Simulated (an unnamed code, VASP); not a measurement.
## One calculation of Si10GeO20, two programs

```
Si O Ge
1.0
     0.00000    6.91142    6.41851
     6.91142    0.00000    6.41851
     6.91142    6.91142    0.00000
Si O Ge
10 20 1
Direct
  0.92570 0.19480 0.07280
  0.80709 0.07310 0.92354
  0.57064 0.30722 0.69856
  0.69725 0.42433 0.30512
  0.24794 0.25351 0.74909
  0.42414 0.69254 0.57672
  0.30744 0.58020 0.42329
  0.08260 0.80651 0.18763
  0.19594 0.92391 0.80326
  0.75817 0.74686 0.24276
  0.07726 0.28453 0.91417
  0.72416 0.91707 0.08206
  0.41610 0.22498 0.77545
  0.79656 0.57455 0.21128
  0.00657 0.00093 0.18336
  0.30385 0.69566 0.50280
  0.68733 0.31959 0.50105
  0.00087 0.99656 0.80956
  0.80355 0.30535 0.19392
  0.68952 0.18956 0.81018
  0.59315 0.74931 0.41577
  0.23359 0.41866 0.57724
  0.92507 0.72705 0.26454
  0.26581 0.08683 0.72972
  0.48737 0.49913 0.70344
  0.81080 0.18847 0.99892
  0.20191 0.80688 0.99491
  0.50489 0.51503 0.30411
  0.32496 0.82326 0.67438
  0.19235 0.69115 0.30804
  0.08712 0.49736 0.04900
```

Alike in both runs: functional LDA; k mesh 2 × 2 × 2; occupations gaussian, width 0.02 eV; no spin polarisation.

The unnamed code relaxed the structure, and its values are those at the end. VASP's run is a single point on that final structure, the one shown.

|  | VASP | unnamed code |
| --- | --- | --- |
| version | VASP 6.6.1 | unnamed code |
| potentials or method | VASP PAW LDA potentials, release 64 (Si, O, Ge_d), cutoff 520 eV | scalar-relativistic, plane waves, PAW |
| valence electrons in the cell | 174 | 174 |

The unnamed code gave:

```
rms of the force components (eV/Å) : 0.010
```

Which values does VASP return?

rms of the force components (eV/Å): 0.026.

LDA's correlation is that of Perdew and Zunger in VASP and of Perdew and Wang (1992) in the unnamed code.

The k mesh is coarse, so the values compare programs but aren't converged.

Time and hardware:

- unnamed code: 132 s of wall time on 4 threads of an Arm Neoverse V1, started by `dft run input.yaml --threads 4 --pin off --max-ram 10240MiB --backend cpu --events-out ev --progress --plain --runs-dir out`.

Each run was timed once on a host shared with other jobs, which can slow it. The unnamed code's time covers its whole relaxation, of 12 steps. The unnamed code was a development build.
